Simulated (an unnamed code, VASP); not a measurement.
# One calculation of Sc2Al, two programs

The input INCAR:

```
SYSTEM = Sc2Al
PREC = Accurate
ENCUT = 520
EDIFF = 1E-6
ISMEAR = 0
SIGMA = 0.1
LREAL = .False.
LASPH = .True.
NELM = 80
ALGO = Normal
ISIF = 2
LWAVE = .False.
LCHARG = .False.
GGA = PE
NBANDS = 34
```

File KPOINTS:

```
Automatic mesh
0
Gamma
  6 6 4
  0 0 0
```

The input POSCAR:

```
Sc2Al
1.0
    4.5860924100      0.0000000000      0.0000000000
   -2.2930462000      3.9716725300      0.0000000000
    0.0000000000      0.0000000000      6.3840062100
Sc Al
4 2
Direct
    0.5000000000      0.0000000000      0.5000000000
    0.0000000000      0.5000000000      0.5000000000
    0.5000000000      0.5000000000      0.5000000000
    0.0000000000      0.0000000000      0.0000000000
    0.0000000000      0.0000000000      0.6730099100
    0.0000000000      0.0000000000      0.3269900900
```

Input for the unnamed code:

```yaml
crystal:
  lattice:
    - [4.58609241, 0.0, 0.0]
    - [-2.2930462, 3.97167253, 0.0]
    - [0.0, 0.0, 6.38400621]
  atoms:
    - { symbol: Sc, position: [0.5, 0.0, 0.5] }
    - { symbol: Sc, position: [0.0, 0.5, 0.5] }
    - { symbol: Sc, position: [0.5, 0.5, 0.5] }
    - { symbol: Sc, position: [0.0, 0.0, 0.0] }
    - { symbol: Al, position: [0.0, 0.0, 0.67300991] }
    - { symbol: Al, position: [0.0, 0.0, 0.32699009] }
basis:
  ecutwfc: 420
kpoints:
  mp_grid: { grid: [6, 6, 4] }
hamiltonian:
  xc: pbe
scf:
  occupations: { method: gaussian, width: 0.1 }
  lower_state_search: "off"
output:
  forces: true
  stress: true
  eigenvalues: true
```

Alike in both runs: task single point; functional PBE; k mesh 6 × 6 × 4; occupations gaussian, width 0.1 eV; no spin polarisation.

|  | VASP | unnamed code |
| --- | --- | --- |
| version | VASP 6.6.1 | unnamed code |
| potentials or method | VASP PAW PBE potentials, release 64 (Sc_sv, Al), cutoff 520 eV | scalar-relativistic, plane waves, PAW |
| valence electrons in the cell | 50 | 50 |

The unnamed code gave:

| Item | Value |
| --- | --- |
| gap on the k mesh at the Fermi level (eV) | none |
| rms of the force components (eV/Å) | 0.146 |

Problem. Which values does VASP return?

Solution. gap on the k mesh at the Fermi level (eV): none; rms of the force components (eV/Å): 0.135.

Atom by atom the forces differ by 0.011 eV/Å (rms over components). A gap of «none» marks a metal or a gap that the smearing closes. With one functional, cell and mesh, what is left measures potentials, basis and numerics.

Cost of the runs:

|  | unnamed code | VASP |
| --- | --- | --- |
| wall time | 4 s | not given |
| run on | 1 thread | 1 core |
| processor | Intel Xeon Platinum 8488C (Sapphire Rapids) | Intel Xeon 6975P-C |
| launch command | `dft run input.yaml --threads 1 --pin off --max-ram 2560MiB --backend cpu --events-out ev --progress --plain --runs-dir out` | `mpirun -np 1 vasp_std > vasp.out` |

Each time is that of a single run on a shared host, so it is rough. A time includes anything else that the run computed. The unnamed code was a development build.
